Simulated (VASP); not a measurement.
The system is Cs4ErTe.

```
Cs Er Te
1.0
     3.69214   -6.20402    0.00000
     3.69214    6.20402    0.00000
     0.00000    0.00000    5.91304
Cs Er Te
4 1 1
Direct
  0.16823 0.83177 0.00000
  0.83177 0.16823 0.00000
  0.00000 0.50000 0.50000
  0.50000 0.00000 0.50000
  0.50000 0.50000 0.00000
  0.00000 0.00000 0.50000
```

The cell was generated, and may not be a known phase.

* Program: VASP 6.6.1
* Task: relaxation of cell and atoms
* Functional: PBE
* Potentials or basis: VASP PAW PBE potentials, release 64 (Cs_sv, Er_3, Te), 4f in core
* Cutoff: 500 eV
* k mesh: 3 × 3 × 3
* Occupations: gaussian, width 0.2 eV
* Spin: no spin polarisation

At the start: pressure 3.4 GPa; volume 45.15 Å³/atom.

**Question.** How do energy, volume and symmetry change on relaxing?

**Answer.** Over 10 steps the energy falls by 234.9 meV/atom and the volume is 67.39 Å³/atom (+49.3 %); space group Cmmm (No. 65, to 0.1 Å) before and after.

The path:
```
step  energy change (eV)  largest force (eV/Å)  pressure (GPa)  volume (Å³)
   1              0.0000                0.6108            3.41       270.89
   2             -0.6645                0.5875            1.47       310.33
   3             -1.0239                0.5268            0.19       363.40
   4             -1.0711                0.4879           -0.19       390.27
   5             -1.0730                0.4768           -0.28       397.65
   6             -1.2377                0.3580           -0.21       400.31
   7             -1.3524                0.1237           -0.02       402.80
   8             -1.3532                0.0880            0.01       402.95
   9             -1.3751                0.0562           -0.01       403.51
  10             -1.4097                0.0621            0.01       404.34
```

Final structure:
```xyz
6
Lattice="4.8070 -6.1637 0.0000 4.8070 6.1637 0.0000 0.0000 0.0000 6.8235" Properties=species:S:1:pos:R:3 pbc="T T T"
Cs    4.8070    4.3233    0.0000
Cs    4.8070   -4.3233    0.0000
Cs    2.4035    3.0818    3.4118
Cs    7.2104    3.0818    3.4118
Er    4.8070    0.0000    6.8235
Te    0.0000    0.0000    3.4118
```

Caveat: the volume moved by over 15 % at a fixed basis, so the end points are rough; the relaxation stopped at a loose force limit of 0.08 eV/Å, so its end isn't a converged minimum.

Timing: the PBE cell relaxation behind this (6 atoms in its input) needed 7.9 min (wall time) on one MPI rank of Intel Xeon 6975P-C (Granite Rapids). Launch command: `mpirun -np 1 vasp_std > vasp.out`. The host was shared, so the time is rough.
